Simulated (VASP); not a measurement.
# TiO2 (C2/m) in VASP: a series of runs

The runs below take TiO2 through single point, relaxation of cell and atoms, with b88 exchange, pbe correlation, PBE exchange alone, LDA, r2SCAN+D4.

All numbers are computed with VASP 6.6.1; they aren't measurements. Logs are shortened: lines on timing, memory, paths and dates and some standing lists are left out, and cuts for length are marked.

### 1 The cell of the first run

Symmetry: C2/m, No. 12, monoclinic system. The conventional cell has a = 12.549 Å, b = 3.841 Å, c = 6.746 Å, α = 90.00°, β = 106.95°, γ = 90.00°. Ti (site symmetry m) has 6 O at 1.90 to 2.20 Å within 2.5 Å. Within 2.4 Å of Ti (site symmetry m) lie 6 O at 1.82 to 2.38 Å. O (site symmetry m) has 3 Ti at 1.98 to 2.07 Å and 2 O at 2.58 Å within 2.6 Å. Within 2.8 Å of O (site symmetry m) lie 4 Ti at 2.00 to 2.38 Å and 5 O at 2.58 to 2.76 Å. Within 2.4 Å of O (site symmetry m) lie 2 Ti at 1.82 to 1.91 Å. Within 2.6 Å of O (site symmetry m) lie 3 Ti at 1.90 to 2.20 Å and 1 O at 2.59 Å.

### 2 Single point, b88 exchange, pbe correlation

INCAR

```
SYSTEM = TiO2
PREC = Accurate
ENCUT = 600
EDIFF = 1E-6
ISMEAR = -1
SIGMA = 0.05
LREAL = .False.
LASPH = .True.
NELM = 120
ALGO = Normal
ISIF = 2
LWAVE = .False.
LCHARG = .False.
GGA = LIBXC
LIBXC1 = GGA_X_B88
LIBXC2 = GGA_C_PBE
NBANDS = 60
GGA_COMPAT = .False.
```

KPOINTS

```
regular mesh
0
Gamma
  8 8 4
  0 0 0
```

POSCAR

```
TiO2
1.0
    6.2742662098     -1.9204086332      0.0000000000
    6.2742662098      1.9204086332      0.0000000000
   -1.9661460253      0.0000000000      6.4530957747
Ti O
4 8
Direct
    0.9000710000      0.9000710000      0.2896020000
    0.1952860000      0.1952860000      0.2837620000
    0.0999290000      0.0999290000      0.7103980000
    0.8047140000      0.8047140000      0.7162380000
    0.3619310000      0.3619310000      0.2933970000
    0.2634885000      0.2634885000      0.6525000000
    0.8671885000      0.8671885000      0.9952910000
    0.7365115000      0.7365115000      0.3475000000
    0.9416475000      0.9416475000      0.6300210000
    0.1328115000      0.1328115000      0.0047090000
    0.6380690000      0.6380690000      0.7066030000
    0.0583525000      0.0583525000      0.3699790000
```

Potentials or basis: VASP PAW PBE potentials, release 64 (Ti_sv, O).

On the command line:

```console
> cat potpaw_PBE.64/Ti_sv/POTCAR potpaw_PBE.64/O/POTCAR > POTCAR
> mpirun -np 1 vasp_std > vasp.out
```

OUTCAR:

```text
SYSTEM = TiO2
   PREC = Accurate
   ENCUT = 600
   EDIFF = 1E-6
   ISMEAR = -1
   LREAL = .False.
   LASPH = .True.
   NELM = 120
   ISIF = 2
   GGA = LIBXC

 ion  position               nearest neighbor table
   1  0.900  0.900  0.290-  12 1.90   7 1.91   5 1.98   5 1.98   8 2.20   9 2.20
   2  0.195  0.195  0.284-  10 1.82  12 1.97   8 2.00   8 2.00   5 2.07   6 2.38
   3  0.100  0.100  0.710-   9 1.90  10 1.91  11 1.98  11 1.98   6 2.20  12 2.20
   4  0.805  0.805  0.716-   7 1.82   9 1.97   6 2.00   6 2.00  11 2.07   8 2.38
   5  0.362  0.362  0.293-   1 1.98   1 1.98   2 2.07
   6  0.263  0.263  0.653-   4 2.00   4 2.00   3 2.20   2 2.38
   7  0.867  0.867  0.995-   4 1.82   1 1.91
   8  0.737  0.737  0.347-   2 2.00   2 2.00   1 2.20   4 2.38
   9  0.942  0.942  0.630-   3 1.90   4 1.97   1 2.20
  10  0.133  0.133  0.005-   2 1.82   3 1.91
  11  0.638  0.638  0.707-   3 1.98   3 1.98   4 2.07
  12  0.058  0.058  0.370-   1 1.90   2 1.97   3 2.20

  LATTYP: Found a base centered monoclinic cell.
 ALAT       =    12.5485324196
 B/A-ratio  =     0.3060770087
 C/A-ratio  =     0.5375907333
 COS(beta)  =    -0.2914546970

  Lattice vectors:

 A1 = (   6.2742662098,  -1.9204086332,   0.0000000000)
 A2 = (   6.2742662098,   1.9204086332,   0.0000000000)
 A3 = (  -1.9661460253,   0.0000000000,   6.4530957747)

Analysis of symmetry for initial positions (statically):
=====================================================================
 Subroutine PRICEL returns:
 Original cell was already a primitive cell.

 Routine SETGRP: Setting up the symmetry group for a
 base centered monoclinic supercell.

 Subroutine GETGRP returns: Found  4 space group operations
 (whereof  4 operations were pure point group operations)
 out of a pool of  4 trial point group operations.

The static configuration has the point symmetry C_2h.

Analysis of symmetry for dynamics (positions and initial velocities):
=====================================================================
 Subroutine PRICEL returns:
 Original cell was already a primitive cell.

 Routine SETGRP: Setting up the symmetry group for a
 base centered monoclinic supercell.

 Subroutine GETGRP returns: Found  4 space group operations
 (whereof  4 operations were pure point group operations)
 out of a pool of  4 trial point group operations.

The dynamic configuration has the point symmetry C_2h.

 Subroutine INISYM returns: Found  4 space group operations
 (whereof  4 operations are pure point group operations),
[... 127 lines left out ...]
   NELECT =      96.0000    total number of electrons
   NUPDOWN=      -1.0000    fix difference up-down
   EMIN   =  10.00;   EMAX   =-10.00  energy-range for DOS
   EFERMI =   0.00;   METHOD = LEGACY
   ISMEAR =    -1;   SIGMA  =   0.05  broadening in eV -4-tet -1-fermi 0-gaus
   EFERMI_NEDOS =   21; number of points for ismear=-14 and -15
   IALGO  =     38    algorithm
   IMIX   =      4    mixing-type and parameters
     AMIX     =   0.40;   BMIX     =  1.00
     AMIX_MAG =   1.60;   BMIX_MAG =  1.00
  volume/ion in A,a.u.               =      12.96        87.45
  Fermi-wavevector in a.u.,A,eV,Ry     =   1.393949  2.634182 26.437412  1.943095
  Thomas-Fermi vector in A             =   2.517546
   LORBIT       =      0    0 simple, 1 ext, 2 COOP (PROOUT), +10 PAW based schemes
   GGA     = LIBXC    functional components
   LHFCALC =     F    Hartree Fock is set to
   AEXX    =    0.0000 exact exchange contribution
   IVDW    =     0    specifies the selected vdW correction
   LEPSILON=     F    determine dielectric tensor
   LRPA    =     F    only Hartree local field effects (RPA)
 non-spin polarized calculation
  energy-cutoff  :      600.00
  volume of cell :      155.51
 maximum number of plane-waves:      5232
 NGX is ok and might be reduce to    54

 number of electron      95.9999999 magnetization

 Free energy of the ion-electron system (eV)
  ---------------------------------------------------
  ext. energy  EPLUGINS =         0.00000000
  ---------------------------------------------------
  free energy    TOTEN  =      -105.94382416 eV

  energy without entropy =     -105.94382416  energy(sigma->0) =     -105.94382416

 E-fermi :   3.2865     XC(G=0):  -9.9477

 val. band max:        1.9983040538   @ k =  -0.3750   0.2500   0.5000
 cond. band min:       4.5240579008   @ k =   0.0000   0.0000   0.0000
 fundamental gap:      2.5257538470
 Fermi energy:         3.2865418097

 k-point     1 :       0.0000    0.0000    0.0000
  band No.  band energies     occupation
      1     -54.4393      2.00000
      2     -54.4310      2.00000
      3     -54.3436      2.00000
      4     -54.3388      2.00000
      5     -30.7853      2.00000
      6     -30.7496      2.00000
[... 1501 lines left out ...]
     59       6.2017      0.00000
     60       6.2385      0.00000

 [... further k-points ...]

------------------------ aborting loop because EDIFF is reached ----------------------------------------

  FORCE on cell =-STRESS in cart. coord.  units (eV):
  Direction    XX          YY          ZZ          XY          YZ          ZX
  --------------------------------------------------------------------------------------
  -------------------------------------------------------------------------------------
  Total      -10.3641686    -10.0256992    -11.0481294      0.0000000      0.0000000     -0.2406072
  in kB     -106.7801072   -103.2929206   -113.8268290      0.0000000      0.0000000     -2.4789311
  external PRESSURE =    -107.9666189 kB  Pullay stress =       0.0000000 kB

 VOLUME and BASIS-vectors are now :
 -----------------------------------------------------------------------------
  energy-cutoff  :      600.00
  volume of cell :      155.51
      direct lattice vectors                 reciprocal lattice vectors
     6.274266210 -1.920408633  0.000000000     0.079690594 -0.260361254  0.024280338
     6.274266210  1.920408633  0.000000000     0.079690594  0.260361254  0.024280338
    -1.966146025  0.000000000  6.453095775     0.000000000  0.000000000  0.154964382

 POSITION                                       TOTAL-FORCE (eV/Angst)
 -----------------------------------------------------------------------------------
     10.72517      0.00000      1.86883         0.148924      0.000000     -0.192564
      1.89264      0.00000      1.83114        -0.052622      0.000000     -0.471233
     -0.14278      0.00000      4.58427        -0.148924      0.000000      0.192564
      8.68975      0.00000      4.62195         0.052622      0.000000      0.471233
      3.96484      0.00000      1.89332        -0.228932      0.000000     -0.025967
      2.02348      0.00000      4.21064        -0.147582      0.000000      0.094719
      8.92506      0.00000      6.42271        -0.237615      0.000000     -0.241591
      8.55890      0.00000      2.24245         0.147582      0.000000     -0.094719
     10.57758      0.00000      4.06559         0.168543      0.000000      0.051016
      1.65733      0.00000      0.03039         0.237615      0.000000      0.241591
      6.61754      0.00000      4.55978         0.228932      0.000000      0.025967
      0.00481      0.00000      2.38751        -0.168543      0.000000     -0.051016
 -----------------------------------------------------------------------------------
    total drift:                               -0.000000     -0.000000      0.000000

  FREE ENERGIE OF THE ION-ELECTRON SYSTEM (eV)
  ---------------------------------------------------
  free  energy   TOTEN  =      -105.9438241638 eV

  energy  without entropy=     -105.9438241638  energy(sigma->0) =     -105.94382416
```

OSZICAR:

```text
N       E                     dE             d eps       ncg     rms          rms(c)
DAV:   1     0.157651617252E+04    0.15765E+04   -0.51924E+04  9432   0.202E+03
DAV:   2     0.197655701295E+03   -0.13789E+04   -0.13115E+04  9464   0.604E+02
DAV:   3    -0.115479795408E+03   -0.31314E+03   -0.30288E+03 12016   0.245E+02
[... 11 lines left out ...]
DAV:  15    -0.105943730388E+03   -0.13421E-03   -0.74254E-04 13756   0.162E-01    0.291E-02
DAV:  16    -0.105943784298E+03   -0.53909E-04   -0.17614E-04 13376   0.657E-02    0.177E-02
DAV:  17    -0.105943815520E+03   -0.31222E-04   -0.58444E-05 11472   0.381E-02    0.858E-03
DAV:  18    -0.105943822503E+03   -0.69834E-05   -0.12538E-05  9692   0.185E-02    0.261E-03
DAV:  19    -0.105943824192E+03   -0.16883E-05   -0.31315E-06  8096   0.109E-02    0.293E-03
DAV:  20    -0.105943824164E+03    0.27780E-07   -0.39616E-07  5476   0.546E-03
   1 F= -.10594382E+03 E0= -.10594382E+03  d E =-.590877E-11
```

stdout:

```text
POSCAR found type information on POSCAR TiO
 POSCAR found :  2 types and      12 ions
 scaLAPACK will be used
 -----------------------------------------------------------------------------
|                                                                             |
|                                                                             |
|     You enforced a specific xc type in the INCAR file but a different       |
|     I HOPE YOU KNOW WHAT YOU ARE DOING!                                     |
|                                                                             |
 -----------------------------------------------------------------------------

 LDA part: xc-table for (None,None), standard interpolation
 POSCAR, INCAR and KPOINTS ok, starting setup
 FFT: planning ... GRIDC
 FFT: planning ... GRID_SOFT
 FFT: planning ... GRID
 WAVECAR not read
 entering main loop
```

Wall time 37 min (1 thread of Intel Xeon 6975P-C (Granite Rapids), shared host); peak memory 0.82 GiB.

What came out:

```yaml
Free_energy: -105.9438 eV
Pressure: -10.8 GPa
Largest_force: 0.474 eV/Å
Band_gap_on_the_k_mesh: 2.53 eV (least direct gap 2.68 eV)
```

Forces in eV/Å, atoms in the order of the input:
```
Ti   0.149  0.000 -0.193
Ti  -0.053  0.000 -0.471
Ti  -0.149  0.000  0.193
Ti   0.053  0.000  0.471
O   -0.229  0.000 -0.026
O   -0.148  0.000  0.095
O   -0.238  0.000 -0.242
O    0.148  0.000 -0.095
O    0.169  0.000  0.051
O    0.238  0.000  0.242
O    0.229  0.000  0.026
O   -0.169  0.000 -0.051
```

Caveat: the cell stands under tension; the PAW data sets were made with another functional, which shifts forces and pressure a little. A k mesh can miss the band edges.

### 3 Single point, PBE exchange alone

This run uses another cell than the first one, of 11.49 Å³/atom.

INCAR

```
AGGAC    = 0.0          
ALDAC    = 0.0          
ALGO     = Normal         # electronic algorithm
EDIFF    = 1E-6           # SCF threshold, eV
ENCUT    = 520            # plane-wave cutoff, eV
GGA      = PE             # functional
ISIF     = 2              # what is computed and relaxed
ISMEAR   = -1             # smearing method
LASPH    = T              # aspherical terms in the spheres
LCHARG   = F              # write CHGCAR
LREAL    = F              # projectors in reciprocal space
LWAVE    = F              # write WAVECAR
NBANDS   = 60             # bands
NELM     = 100            # most SCF steps
PREC     = Accurate       # precision mode
SIGMA    = 0.05           # smearing width, eV
```

KPOINTS

```
k-points
0
Gamma
  8 8 4
```

Changes to POSCAR since step 2:

```diff
@@ -2,5 +2,5 @@
 1.0
-    6.2742662098     -1.9204086332      0.0000000000
-    6.2742662098      1.9204086332      0.0000000000
-   -1.9661460253      0.0000000000      6.4530957747
+    6.0279587373     -1.8450195788      0.0000000000
+    6.0279587373      1.8450195788      0.0000000000
+   -1.8889614683      0.0000000000      6.1997680296
 Ti O
```

Potentials or basis: VASP PAW PBE potentials, release 64 (Ti_sv, O).

On the command line:

```console
> cat potpaw_PBE.64/Ti_sv/POTCAR potpaw_PBE.64/O/POTCAR > POTCAR
> mpirun -np 1 vasp_std > vasp.out
```

OUTCAR:

```text
EDIFF = 1E-6
   ENCUT = 520
   GGA = PE
   ISIF = 2
   ISMEAR = -1
   LASPH = T
   LREAL = F
   NELM = 100
   PREC = Accurate

 ion  position               nearest neighbor table
   1  0.900  0.900  0.290-  12 1.83   7 1.83   5 1.90   5 1.90   8 2.11   9 2.12
   2  0.195  0.195  0.284-  10 1.74  12 1.89   8 1.92   8 1.92   5 1.99   6 2.29
   3  0.100  0.100  0.710-   9 1.83  10 1.83  11 1.90  11 1.90   6 2.11  12 2.12
   4  0.805  0.805  0.716-   7 1.74   9 1.89   6 1.92   6 1.92  11 1.99   8 2.29
   5  0.362  0.362  0.293-   1 1.90   1 1.90   2 1.99
[... 1744 lines left out ...]
 VOLUME and BASIS-vectors are now :
 -----------------------------------------------------------------------------
  energy-cutoff  :      520.00
  volume of cell :      137.90
      direct lattice vectors                 reciprocal lattice vectors
     6.027958737 -1.845019579  0.000000000     0.082946819 -0.270999834  0.025272453
     6.027958737  1.845019579  0.000000000     0.082946819  0.270999834  0.025272453
    -1.888961468  0.000000000  6.199768030     0.000000000  0.000000000  0.161296357

 POSITION                                       TOTAL-FORCE (eV/Angst)
 -----------------------------------------------------------------------------------
     10.30413      0.00000      1.79547        -0.115250      0.000000      0.115797
      1.81834      0.00000      1.75926        -0.185926      0.000000      0.452007
     -0.13718      0.00000      4.40430         0.115250      0.000000     -0.115797
      8.34862      0.00000      4.44051         0.185926      0.000000     -0.452007
      3.80919      0.00000      1.81899         0.544877      0.000000     -0.023051
      1.94405      0.00000      4.04535         0.426632      0.000000      0.021365
      8.57469      0.00000      6.17057         0.453897      0.000000      0.410910
      8.22291      0.00000      2.15442        -0.426632      0.000000     -0.021365
     10.16234      0.00000      3.90598        -0.303037      0.000000      0.098663
      1.59227      0.00000      0.02919        -0.453897      0.000000     -0.410910
      6.35776      0.00000      4.38077        -0.544877      0.000000      0.023051
      0.00462      0.00000      2.29378         0.303037      0.000000     -0.098663
 -----------------------------------------------------------------------------------
    total drift:                               -0.000000     -0.000000      0.000000

  FREE ENERGIE OF THE ION-ELECTRON SYSTEM (eV)
  ---------------------------------------------------
  free  energy   TOTEN  =       -93.3398911737 eV

  energy  without entropy=      -93.3398911737  energy(sigma->0) =      -93.33989117
```

OSZICAR:

```text
N       E                     dE             d eps       ncg     rms          rms(c)
DAV:   1     0.155733401297E+04    0.15573E+04   -0.48207E+04  9480   0.189E+03
DAV:   2     0.196622172615E+03   -0.13607E+04   -0.12879E+04  9588   0.587E+02
DAV:   3    -0.104609715361E+03   -0.30123E+03   -0.29198E+03 11772   0.245E+02
DAV:   4    -0.127684784179E+03   -0.23075E+02   -0.23027E+02 14248   0.726E+01
DAV:   5    -0.129086386102E+03   -0.14016E+01   -0.14010E+01 14320   0.144E+01    0.490E+01
DAV:   6    -0.938192207688E+02    0.35267E+02   -0.21899E+02 13648   0.104E+02    0.178E+01
DAV:   7    -0.936216615881E+02    0.19756E+00   -0.35974E+01 13420   0.360E+01    0.127E+01
DAV:   8    -0.933299056958E+02    0.29176E+00   -0.41405E+00 13540   0.155E+01    0.432E+00
DAV:   9    -0.933356550119E+02   -0.57493E-02   -0.78837E-01 14360   0.617E+00    0.152E+00
DAV:  10    -0.933391812612E+02   -0.35262E-02   -0.11240E-01 13660   0.297E+00    0.784E-01
DAV:  11    -0.933400040808E+02   -0.82282E-03   -0.34371E-02 12672   0.191E+00    0.180E-01
DAV:  12    -0.933399558126E+02    0.48268E-04   -0.81661E-03 12956   0.607E-01    0.650E-02
DAV:  13    -0.933399409577E+02    0.14855E-04   -0.85396E-04 13528   0.229E-01    0.638E-02
DAV:  14    -0.933398928874E+02    0.48070E-04   -0.30754E-04 13380   0.104E-01    0.217E-02
DAV:  15    -0.933398915774E+02    0.13100E-05   -0.62719E-05 13548   0.525E-02    0.106E-02
DAV:  16    -0.933398910116E+02    0.56579E-06   -0.15746E-05 12132   0.228E-02    0.430E-03
DAV:  17    -0.933398911737E+02   -0.16211E-06   -0.19563E-06  6568   0.102E-02
   1 F= -.93339891E+02 E0= -.93339891E+02  d E =-.483711E-11
```

stdout:

```text
POSCAR found type information on POSCAR TiO
 POSCAR found :  2 types and      12 ions
 scaLAPACK will be used
 LDA part: xc-table for (Slater+PW92), standard interpolation
 POSCAR, INCAR and KPOINTS ok, starting setup
 FFT: planning ... GRIDC
 FFT: planning ... GRID_SOFT
 FFT: planning ... GRID
 WAVECAR not read
 entering main loop
```

It took 13 min on 1 thread of Intel Xeon Platinum 8488C (Sapphire Rapids), shared host; peak memory 0.62 GiB.

What came out:

| Quantity | Value |
| --- | --- |
| Free energy | -93.3399 eV |
| Pressure | 30.4 GPa |
| Largest force | 0.612 eV/Å |
| Band gap on the k mesh | 2.98 eV (least direct gap 3.17 eV) |

Forces in eV/Å, atoms in the order of the input:
```
Ti  -0.115  0.000  0.116
Ti  -0.186  0.000  0.452
Ti   0.115  0.000 -0.116
Ti   0.186  0.000 -0.452
O    0.545  0.000 -0.023
O    0.427  0.000  0.021
O    0.454  0.000  0.411
O   -0.427  0.000 -0.021
O   -0.303  0.000  0.099
O   -0.454  0.000 -0.411
O   -0.545  0.000  0.023
O    0.303  0.000 -0.099
```

Levels at points of the mesh, in eV from the valence-band top:
```
           k point  band 45  band 46  band 47  band 48  band 49  band 50  band 51  band 52
(0.00, 0.00, 0.00)    -0.76    -0.72    -0.32    -0.20     2.98     3.36     3.60     3.63
(0.50, 0.00, 0.00)    -0.88    -0.44    -0.21    -0.13     3.39     3.44     3.91     3.97
(0.50, 0.50, 0.00)    -0.89    -0.57    -0.38    -0.12     3.14     3.19     3.73     3.81
(0.00, 0.00, 0.50)    -0.71    -0.61    -0.57    -0.42     3.11     3.38     3.57     3.69
(0.50, 0.00, 0.50)    -0.66    -0.50    -0.10     0.00     3.43     3.49     3.75     3.98
(0.50, 0.50, 0.50)    -0.87    -0.34    -0.23    -0.19     3.26     3.38     3.53     3.69
```

Caveat: the cell stands under pressure.

(Part 1 of 2 ends here.)
